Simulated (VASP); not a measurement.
Write the native input for VASP 6.6.1 that does the following.

* Task: single point
* Functional: PBE
* Potentials or basis: VASP PAW PBE potentials, release 64 (Sb, P, Cd)
* Cutoff: 500 eV
* k mesh: 4 × 4 × 4
* Occupations: gaussian, width 0.05 eV
* Spin: no spin polarisation
* Dipole correction: no
* Further INCAR settings: ALGO = Normal; EDIFF = 1e-06; NBANDS = 31

The structure of Cd3SbP lies in POSCAR:

```
Cd3SbP
1.0
    5.0463871226      0.0000000000      0.0000000000
    0.0000000000      5.0463871226      0.0000000000
    0.0000000000      0.0000000000      5.0463871226
Sb P Cd
1 1 3
Direct
    0.0000000000      0.0000000000      0.0000000000
    0.5000000000      0.5000000000      0.5000000000
    0.5000000000      0.5000000000      0.0000000000
    0.5000000000      0.0000000000      0.5000000000
    0.0000000000      0.5000000000      0.5000000000
```

These files were run (other wordings do the same):

INCAR

```
SYSTEM = Cd3SbP
PREC = Accurate
ENCUT = 500
EDIFF = 1E-6
ISMEAR = 0
SIGMA = 0.05
LREAL = .False.
LASPH = .True.
NELM = 120
ALGO = Normal
ISIF = 2
LWAVE = .False.
LCHARG = .True.
GGA = PE
LELF = .True.
LVHAR = .True.
NBANDS = 31
GGA_COMPAT = .False.
```

KPOINTS

```
Automatic mesh
0
Gamma
  4 4 4
  0 0 0
```

Potentials or basis: VASP PAW PBE potentials, release 64 (Sb, P, Cd).

Launch:

```console
$ cat potpaw_PBE.64/Sb/POTCAR potpaw_PBE.64/P/POTCAR potpaw_PBE.64/Cd/POTCAR > POTCAR
$ mpirun -np 1 vasp_std > vasp.out
```

It gave:

```json
{
 "Pressure": "1.7 GPa",
 "Band gap on the k mesh": "zero (bands 23 and 24 overlap by 0.36 eV)"
}
```

Caveat: semilocal functionals underestimate gaps, and a narrow one can read as zero; spin-orbit coupling is left out, which moves the levels of the heavy elements.

Run time: 35 s on 1 thread of Intel(R) Xeon(R) Processor (Emerald Rapids) (shared host), peak memory 0.25 GiB.
